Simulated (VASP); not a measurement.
# PdCl4 (Pm) in VASP: single point with PBE

Aim: the single point of PdCl4 with PBE.

All numbers are computed with VASP 6.6.1; they aren't measurements. Logs are shortened: lines on timing, memory, paths and dates and some standing lists are left out, and cuts for length are marked.

## Step 1: The cell of the first run

The structure is monoclinic, space group Pm (No. 6). The conventional cell has a = 4.698 Å, b = 4.433 Å, c = 7.639 Å, α = 90.00°, β = 107.86°, γ = 90.00°. Pd (site symmetry m) has 4 Cl at 2.23 to 2.38 Å within 2.9 Å. Within 3.1 Å of Cl (site symmetry m) lie 2 Cl at 2.32 Å. Cl (site symmetry m) has 2 Pd at 2.36 to 2.38 Å and 2 Cl at 3.10 to 3.19 Å within 3.2 Å. Cl (site symmetry m) has 4 Cl at 2.32 to 3.19 Å and 1 Pd at 2.37 Å within 3.2 Å. Within 2.9 Å of Cl (site symmetry m) lie 1 Pd at 2.23 Å.

The cell was generated, and may not be a known phase.

## Step 2: Single point, PBE

Contents of INCAR:

```
SYSTEM = PdCl4
PREC     = Accurate       ! precision mode
ENCUT    = 500            ! plane-wave cutoff, eV
EDIFF    = 1E-6           ! SCF threshold, eV
ISMEAR   = 0              ! smearing method
SIGMA    = 0.15           ! smearing width, eV
LREAL    = .False.        ! projectors in reciprocal space
LASPH    = .True.         ! aspherical terms in the spheres
NELM     = 120            ! most SCF steps
ALGO     = Normal         ! electronic algorithm
ISIF     = 2              ! what is computed and relaxed
LWAVE    = .False.        ! write WAVECAR
LCHARG   = .False.        ! write CHGCAR
GGA      = PE             ! functional
NBANDS   = 27             ! bands
GGA_COMPAT= .False.
```

Contents of KPOINTS:

```
regular mesh
0
Gamma
  3 3 2
  0 0 0
```

Contents of POSCAR:

```
PdCl4
1.0
    4.6899865495      0.0000000000     -0.2819659899
    0.0000000000      4.4332128205      0.0000000000
   -1.9025154535      0.0000000000      7.3987807013
Pd Cl
1 4
Direct
    0.4230092028      0.0000000000      0.8958516340
    0.5305117496      0.5000000000      0.2875908126
   -0.0560596418      0.0000000000     -0.0664629957
    0.6006251127      0.0000000000      0.2218123307
    0.2687851068      0.0000000000      0.5892546984
```

Potentials or basis: VASP PAW PBE potentials, release 64 (Pd, Cl).

Launch:

```console
$ cat potpaw_PBE.64/Pd/POTCAR potpaw_PBE.64/Cl/POTCAR > POTCAR
$ mpirun -np 1 vasp_std > vasp.out
```

OUTCAR:

```text
SYSTEM = PdCl4
   PREC = Accurate
   ENCUT = 500
   EDIFF = 1E-6
   ISMEAR = 0
   LREAL = .False.
   LASPH = .True.
   NELM = 120
   ISIF = 2
   GGA = PE

 ion  position               nearest neighbor table
   1  0.423  0.000  0.896-   5 2.23   3 2.36   4 2.37   3 2.38
   2  0.531  0.500  0.288-   4 2.32   4 2.32
   3  0.944  0.000  0.934-   1 2.36   1 2.38
   4  0.601  0.000  0.222-   2 2.32   2 2.32   1 2.37
   5  0.269  0.000  0.589-   1 2.23

  LATTYP: Found a simple monoclinic cell.
 ALAT       =     4.6984549220
 B/A-ratio  =     0.9435469519
 C/A-ratio  =     1.6259539301
 COS(beta)  =    -0.3067104521

  Lattice vectors:

 A1 = (   4.6899865495,   0.0000000000,  -0.2819659899)
 A2 = (   0.0000000000,   4.4332128205,   0.0000000000)
 A3 = (  -1.9025154535,   0.0000000000,   7.3987807013)

Analysis of symmetry for initial positions (statically):
=====================================================================
 Subroutine PRICEL returns:
 Original cell was already a primitive cell.

 Routine SETGRP: Setting up the symmetry group for a
 simple monoclinic supercell.

 Subroutine GETGRP returns: Found  2 space group operations
 (whereof  2 operations were pure point group operations)
 out of a pool of  4 trial point group operations.

The static configuration has the point symmetry C_1h.

Analysis of symmetry for dynamics (positions and initial velocities):
=====================================================================
 Subroutine PRICEL returns:
 Original cell was already a primitive cell.

 Routine SETGRP: Setting up the symmetry group for a
 simple monoclinic supercell.

 Subroutine GETGRP returns: Found  2 space group operations
 (whereof  2 operations were pure point group operations)
 out of a pool of  4 trial point group operations.

The dynamic configuration has the point symmetry C_1h.

 Subroutine INISYM returns: Found  2 space group operations
 (whereof  2 operations are pure point group operations),
 and found     1 'primitive' translations

----------------------------------------------------------------------------------------

                                     Primitive cell

  volume of cell :     151.4551

  direct lattice vectors                    reciprocal lattice vectors
     4.689986550  0.000000000 -0.281965990     0.216568247  0.000000000  0.055688154
     0.000000000  4.433212820  0.000000000     0.000000000  0.225570042  0.000000000
    -1.902515453  0.000000000  7.398780701     0.008253371  0.000000000  0.137279669

  length of vectors
     4.698454922  4.433212820  7.639471246     0.223613452  0.225570042  0.137527545

  position of ions in fractional coordinates (direct lattice)
     0.423009203  0.000000000  0.895851634
     0.530511750  0.500000000  0.287590813
     0.943940358  0.000000000  0.933537004
     0.600625113  0.000000000  0.221812331
     0.268785107  0.000000000  0.589254698

  ion indices of the primitive-cell ions
   primitive index   ion index
                 1           1
                 2           2
                 3           3
                 4           4
                 5           5

----------------------------------------------------------------------------------------

 KPOINTS: regular mesh

Automatic generation of k-mesh.
 Grid dimensions read from file:
 generate k-points for:    3    3    2

 Generating k-lattice:

  Cartesian coordinates                     Fractional coordinates (reciprocal lattice)
     0.072189416  0.000000000  0.018562718     0.333333333  0.000000000  0.000000000
     0.000000000  0.075190014  0.000000000     0.000000000  0.333333333  0.000000000
     0.004126685  0.000000000  0.068639834     0.000000000  0.000000000  0.500000000

  Length of vectors
     0.074537817  0.075190014  0.068763773

  Shift w.r.t. Gamma in fractional coordinates (k-lattice)
     0.000000000  0.000000000  0.000000000

 Subroutine IBZKPT returns following result:
 ===========================================

 Found      8 irreducible k-points:

 Following reciprocal coordinates:
            Coordinates               Weight
  0.000000  0.000000  0.000000      1.000000
  0.333333  0.000000  0.000000      2.000000
  0.000000  0.333333  0.000000      2.000000
  0.333333  0.333333  0.000000      4.000000
  0.000000  0.000000  0.500000      1.000000
  0.333333  0.000000  0.500000      2.000000
  0.000000  0.333333  0.500000      2.000000
  0.333333  0.333333  0.500000      4.000000
   k-points           NKPTS =      8   k-points in BZ     NKDIM =      8   number of bands    NBANDS=     27
   number of dos      NEDOS =    301   number of ions     NIONS =      5
   total plane-waves  NPLWV =  64512
   dimension x,y,z NGX =    36 NGY =   32 NGZ =   56
   dimension x,y,z NGXF=    72 NGYF=   64 NGZF=  112
   ions per type =               1   4
   NGX,Y,Z   is equivalent  to a cutoff of  12.74, 12.00, 12.19 a.u.
   NGXF,Y,Z  is equivalent  to a cutoff of  25.48, 24.00, 24.37 a.u.
 SYSTEM =  PdCl4
   PREC   = accura    normal or accurate (medium, high low for compatibility)
   ISTART =      0    job   : 0-new  1-cont  2-samecut
   ICHARG =      2    charge: 1-file 2-atom 10-const
   ISPIN  =      1    spin polarized calculation?
   LNONCOLLINEAR =      F non collinear calculations
   LSORBIT =      F    spin-orbit coupling
   LASPH  =      T    aspherical Exc in radial PAW
   ENCUT  =  500.0 eV  36.75 Ry    6.06 a.u.   8.57  8.08 13.93*2*pi/ulx,y,z
   NELM   =    120;   NELMIN=  2; NELMDL= -5     # of ELM steps
   EDIFF  = 0.1E-05   stopping-criterion for ELM
   LREAL  =      F    real-space projection
   EDIFFG = 0.1E-04   stopping-criterion for IOM
   NSW    =      0    number of steps for IOM
   IBRION =     -1    ionic relax: 0-MD 1-quasi-New 2-CG
   NFREE  =      0    steps in history (QN), initial steepest desc. (CG)
   ISIF   =      2    stress and relaxation
   ISYM   =      2    0-nonsym 1-usesym 2-fastsym
   POTIM  = 0.5000    time-step for ionic-motion
   TEBEG  =    0.0;   TEEND  =   0.0 temperature during run
   PSTRESS=    0.0 pullay stress
   NELECT =      38.0000    total number of electrons
   NUPDOWN=      -1.0000    fix difference up-down
   EMIN   =  10.00;   EMAX   =-10.00  energy-range for DOS
   EFERMI =   0.00;   METHOD = LEGACY
   ISMEAR =     0;   SIGMA  =   0.15  broadening in eV -4-tet -1-fermi 0-gaus
   EFERMI_NEDOS =   21; number of points for ismear=-14 and -15
   IALGO  =     38    algorithm
   IMIX   =      4    mixing-type and parameters
     AMIX     =   0.40;   BMIX     =  1.00
     AMIX_MAG =   1.60;   BMIX_MAG =  1.00
  volume/ion in A,a.u.               =      30.29       204.41
  Fermi-wavevector in a.u.,A,eV,Ry     =   1.032543  1.951223 14.505777  1.066145
  Thomas-Fermi vector in A             =   2.166746
   LORBIT       =      0    0 simple, 1 ext, 2 COOP (PROOUT), +10 PAW based schemes
   GGA     = PE    functional components
   LHFCALC =     F    Hartree Fock is set to
   AEXX    =    0.0000 exact exchange contribution
   IVDW    =     0    specifies the selected vdW correction
   LEPSILON=     F    determine dielectric tensor
   LRPA    =     F    only Hartree local field effects (RPA)
 non-spin polarized calculation
 Gauss-broadening in eV      SIGMA  =   0.15
  energy-cutoff  :      500.00
  volume of cell :      151.46
 maximum number of plane-waves:      3858
 NGX is ok and might be reduce to    36
   NGX = 17   NGY = 17   NGZ = 27

 number of electron      38.0000005 magnetization

 Free energy of the ion-electron system (eV)
  ---------------------------------------------------
  ext. energy  EPLUGINS =         0.00000000
  ---------------------------------------------------
  free energy    TOTEN  =       -12.95554319 eV

  energy without entropy =      -12.93175418  energy(sigma->0) =      -12.94364869

 E-fermi :  -0.0318     XC(G=0):  -7.5840

 val. band max:       -0.1757850521   @ k =   0.3333   0.0000   0.0000
 cond. band min:       0.0754365791   @ k =   0.0000   0.3333   0.0000
 fundamental gap:      0.2512216311
 Fermi energy:        -0.0318174810

 k-point     1 :       0.0000    0.0000    0.0000
  band No.  band energies     occupation
      1     -17.3964      2.00000
      2     -14.4845      2.00000
      3     -13.6021      2.00000
      4     -13.5473      2.00000
      5      -7.4957      2.00000
      6      -5.5163      2.00000
[... 19 lines left out ...]
     26       9.1330      0.00000
     27       9.5877      0.00000

 k-point     2 :       0.3333    0.0000    0.0000
  band No.  band energies     occupation
      1     -17.3754      2.00000
      2     -14.2904      2.00000
      3     -13.6136      2.00000
      4     -13.5648      2.00000
      5      -7.4823      2.00000
      6      -5.5032      2.00000
[... 19 lines left out ...]
     26       9.0528      0.00000
     27       9.1966      0.00000

 k-point     3 :       0.0000    0.3333    0.0000
  band No.  band energies     occupation
      1     -16.8247      2.00000
      2     -14.9310      2.00000
      3     -14.3944      2.00000
      4     -13.5635      2.00000
      5      -6.2003      2.00000
      6      -4.9924      2.00000
[... 19 lines left out ...]
     26       8.8364      0.00000
     27       9.1950      0.00000

 k-point     4 :       0.3333    0.3333    0.0000
  band No.  band energies     occupation
      1     -16.8002      2.00000
      2     -14.8984      2.00000
      3     -14.2479      2.00000
      4     -13.5752      2.00000
      5      -6.2109      2.00000
      6      -5.2961      2.00000
[... 19 lines left out ...]
     26       8.9973      0.00000
     27       9.3853      0.00000

 k-point     5 :       0.0000    0.0000    0.5000
  band No.  band energies     occupation
      1     -17.3924      2.00000
      2     -14.4937      2.00000
      3     -13.6454      2.00000
      4     -13.5089      2.00000
      5      -7.4972      2.00000
      6      -5.2264      2.00000
[... 19 lines left out ...]
     26       9.7298      0.00000
     27       9.8503      0.00000

 k-point     6 :       0.3333    0.0000    0.5000
  band No.  band energies     occupation
      1     -17.3740      2.00000
      2     -14.2931      2.00000
      3     -13.7018      2.00000
      4     -13.4744      2.00000
      5      -7.4831      2.00000
      6      -5.4826      2.00000
[... 19 lines left out ...]
     26       9.2484      0.00000
     27       9.3654      0.00000

 k-point     7 :       0.0000    0.3333    0.5000
  band No.  band energies     occupation
      1     -16.8195      2.00000
      2     -14.9297      2.00000
      3     -14.4016      2.00000
      4     -13.5770      2.00000
      5      -6.0744      2.00000
      6      -4.8455      2.00000
[... 19 lines left out ...]
     26       8.8845      0.00000
     27       9.6556      0.00000

 k-point     8 :       0.3333    0.3333    0.5000
  band No.  band energies     occupation
      1     -16.7987      2.00000
      2     -14.9003      2.00000
      3     -14.2480      2.00000
      4     -13.5785      2.00000
      5      -6.1145      2.00000
      6      -5.3171      2.00000
[... 19 lines left out ...]
     26       8.7173      0.00000
     27       9.5299      0.00000

------------------------ aborting loop because EDIFF is reached ----------------------------------------

  FORCE on cell =-STRESS in cart. coord.  units (eV):
  Direction    XX          YY          ZZ          XY          YZ          ZX
  --------------------------------------------------------------------------------------
  -------------------------------------------------------------------------------------
  Total       -0.1009214      0.0314895      0.3017524      0.0000000      0.0000000     -0.1000111
  in kB       -1.0676035      0.3331135      3.1921064      0.0000000      0.0000000     -1.0579739
  external PRESSURE =       0.8192054 kB  Pullay stress =       0.0000000 kB

 VOLUME and BASIS-vectors are now :
 -----------------------------------------------------------------------------
  energy-cutoff  :      500.00
  volume of cell :      151.46
      direct lattice vectors                 reciprocal lattice vectors
     4.689986550  0.000000000 -0.281965990     0.216568247  0.000000000  0.055688154
     0.000000000  4.433212820  0.000000000     0.000000000  0.225570042  0.000000000
    -1.902515453  0.000000000  7.398780701     0.008253371  0.000000000  0.137279669

 POSITION                                       TOTAL-FORCE (eV/Angst)
 -----------------------------------------------------------------------------------
      0.27954      0.00000      6.50894         0.055069      0.000000     -0.008562
      1.94095      2.21661      1.97824         0.053624      0.000000     -0.025146
      2.65100      0.00000      6.64088        -0.031014      0.000000     -0.007130
      2.39492      0.00000      1.47178        -0.061601      0.000000      0.004286
      0.13953      0.00000      4.28398        -0.016078      0.000000      0.036551
 -----------------------------------------------------------------------------------
    total drift:                                0.000384     -0.000000      0.000165

  FREE ENERGIE OF THE ION-ELECTRON SYSTEM (eV)
  ---------------------------------------------------
  free  energy   TOTEN  =       -12.9555431882 eV

  energy  without entropy=      -12.9317541832  energy(sigma->0) =      -12.94364869
```

Run time: 20 s. Hardware: 1 thread of Intel Xeon 8481C, shared host; peak memory 0.23 GiB.

What came out:

```yaml
Free_energy: -12.9555 eV
Pressure: 0.1 GPa
Largest_force: 0.062 eV/Å
Band_gap_on_the_k_mesh: 0.25 eV (least direct gap 0.34 eV)
```

Forces in eV/Å, atoms in the order of the input:
```
Pd   0.055  0.000 -0.009
Cl   0.054  0.000 -0.025
Cl  -0.031  0.000 -0.007
Cl  -0.062  0.000  0.004
Cl  -0.016  0.000  0.037
```

Levels at points of the mesh, in eV from the valence-band top:
```tsv
k point	band 16	band 17	band 18	band 19	band 20	band 21	band 22	band 23
(0.00, 0.00, 0.00)	-1.26	-1.00	-0.13	-0.12	0.26	1.81	4.67	7.10
(0.00, 0.00, 0.50)	-1.39	-0.98	-0.25	-0.04	0.30	1.90	5.23	6.88
```

Caveat: the k points lie up to 0.47 Å⁻¹ apart. A k mesh can miss the band edges.
